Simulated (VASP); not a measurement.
Here is a VASP 6.6.1 calculation.

INCAR

```
SYSTEM = Si3B
ALGO     = Normal         ! electronic algorithm
EDIFF    = 1E-7           ! SCF threshold, eV
EDIFFG   = -0.01          ! ionic threshold
ENCUT    = 500            ! plane-wave cutoff, eV
GGA      = PE             ! functional
GGA_COMPAT= .False.      
IBRION   = 2              ! ionic algorithm
ISIF     = 3              ! what is computed and relaxed
ISMEAR   = 0              ! smearing method
LASPH    = .True.         ! aspherical terms in the spheres
LCHARG   = .False.        ! write CHGCAR
LREAL    = .False.        ! projectors in reciprocal space
LWAVE    = .False.        ! write WAVECAR
NELM     = 120            ! most SCF steps
NELMIN   = 4            
NSW      = 100            ! ionic steps
PREC     = Accurate       ! precision mode
SIGMA    = 0.1            ! smearing width, eV
```

File KPOINTS:

```
k-points
0
Gamma
  8 8 8
  0 0 0
```

The input POSCAR:

```
Si3B
1.0
    4.6548429008      0.0000000000      0.0000000000
    0.0000000000      4.6548429008      0.0000000000
    0.0000000000      0.0000000000      4.6548429008
Si B
6 2
Direct
    0.2500000000      0.0000000000      0.5000000000
    0.5000000000      0.7500000000      0.0000000000
    0.7500000000      0.0000000000      0.5000000000
    0.5000000000      0.2500000000      0.0000000000
    0.0000000000      0.5000000000      0.7500000000
    0.0000000000      0.5000000000      0.2500000000
    0.0000000000      0.0000000000      0.0000000000
    0.5000000000      0.5000000000      0.5000000000
```

Potentials or basis: VASP PAW PBE potentials, release 64 (Si, B).

Command:

```bash
$ cat potpaw_PBE.64/Si/POTCAR potpaw_PBE.64/B/POTCAR > POTCAR
$ mpirun -np 1 vasp_std > vasp.out
```

**Question.** What does it give for the band gap on the k mesh?

**Answer.** Zero (bands 15 and 16 overlap by 3.71 eV).

**Question.** Estimate the relaxed volume.

**Answer.** 12.66 Å³/atom.

**Question.** Estimate the relaxed cell.

**Answer.** a = 4.661 Å, b = 4.661 Å, c = 4.661 Å, α = 90.00°, β = 90.00°, γ = 90.00°.

**Question.** Predict the space group after relaxing (to 0.1 Å).

**Answer.** Pm-3n (No. 223).

The path:
```tsv
step	energy change (eV)	largest force (eV/Å)	pressure (GPa)	volume (Å³)
1	0.0000	0.0000	0.36	100.86
2	-0.0004	0.0000	-0.02	101.27
```

Time and hardware: the PBE cell relaxation behind this (8 atoms in its input) took 76 s on one MPI rank of Intel Xeon 8481C. The host was shared with other jobs.
